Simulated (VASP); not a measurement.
Wanted: the native input for a VASP 6.6.1 run.

- Task: single point
- Functional: PBEsol
- Potentials or basis: VASP PAW PBE potentials, release 64 (Mo_sv)
- Cutoff: 500 eV
- k mesh: 13 × 13 × 16
- Occupations: gaussian, width 0.1 eV
- Spin: no spin polarisation
- Dipole correction: no
- Further INCAR settings: ALGO = Normal; EDIFF = 1e-06; NBANDS = 13

The structure of Mo lies in POSCAR:

```
Mo
1.0
    2.7801423635     -0.0000002755      0.0010408533
   -0.9267143809      2.6211432653      0.0010408533
    0.9275174243      1.3117077207      2.1643078683
Mo
1
Direct
    0.0000000000      0.0000000000      0.0000000000
```

These files were run (other wordings do the same):

INCAR

```
PREC = Accurate
ENCUT = 500
EDIFF = 1E-6
ISMEAR = 0
SIGMA = 0.1
LREAL = F
LASPH = T
NELM = 120
ALGO = Normal
ISIF = 2
LWAVE = F
LCHARG = F
GGA = PS
NBANDS = 13
GGA_COMPAT = F
```

KPOINTS

```
Automatic mesh
0
Gamma
  13 13 16
```

Potentials or basis: VASP PAW PBE potentials, release 64 (Mo_sv).

Run with:

```console
$ cat potpaw_PBE.64/Mo_sv/POTCAR > POTCAR
$ mpirun -np 1 vasp_std > vasp.out
```

It gave:

The pressure is -6.7 GPa. The band gap on the k mesh is zero (bands 7 and 8 overlap by 4.48 eV).

Caveat: the stress differs along the axes, from -11 to 0 GPa; the PAW data sets were made with another functional, which shifts forces and pressure a little.

Run time: 100 s on 1 thread of Intel(R) Xeon(R) Processor (Emerald Rapids), on a shared host, peak memory 0.23 GiB.
